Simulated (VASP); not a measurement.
A run of VASP 6.6.1 is set up as follows.

INCAR

```
SYSTEM = ZrMo3C
PREC = Accurate
ENCUT = 600
EDIFF = 1E-6
ISMEAR = 0
SIGMA = 0.2
LREAL = .FALSE.
LASPH = .TRUE.
NELM = 120
ALGO = Normal
ISIF = 2
LWAVE = .FALSE.
LCHARG = .FALSE.
GGA = PE
NBANDS = 37
GGA_COMPAT = .FALSE.
```

Contents of KPOINTS:

```
Automatic mesh
0
G
  4 4 3
  0 0 0
```

Contents of POSCAR:

```
ZrMo3C
1.0
    3.5466700946      0.0000000000      0.0000000000
    0.0000000000      3.5466700946      0.0000000000
    0.0000000000      0.0000000000      7.0537252471
Zr Mo C
1 3 1
Direct
    0.0000000000      0.0000000000      0.9615349801
    0.5000000000      0.0000000000      0.2832032368
    0.0000000000      0.5000000000      0.2832032368
    0.0000000000      0.0000000000      0.5774912507
    0.5000000000      0.5000000000      0.5027672855
```

Potentials or basis: VASP PAW PBE potentials, release 64 (Zr_sv, Mo_sv, C).

Command:

```console
$ cat potpaw_PBE.64/Zr_sv/POTCAR potpaw_PBE.64/Mo_sv/POTCAR potpaw_PBE.64/C/POTCAR > POTCAR
$ mpirun -np 1 vasp_std > vasp.out
```

(1) Predict the pressure.

(2) Estimate the band gap on the k mesh.

Results:

(1) 0.2 GPa.

(2) zero (bands 29 and 30 overlap by 0.48 eV).

Caveat: the k points lie up to 0.44 Å⁻¹ apart.

Time and hardware: the PBE single point behind this (5 atoms in its input) took 59 s (wall time) on one MPI rank of Intel Xeon 8481C. The host was shared with other jobs, which can slow a run.
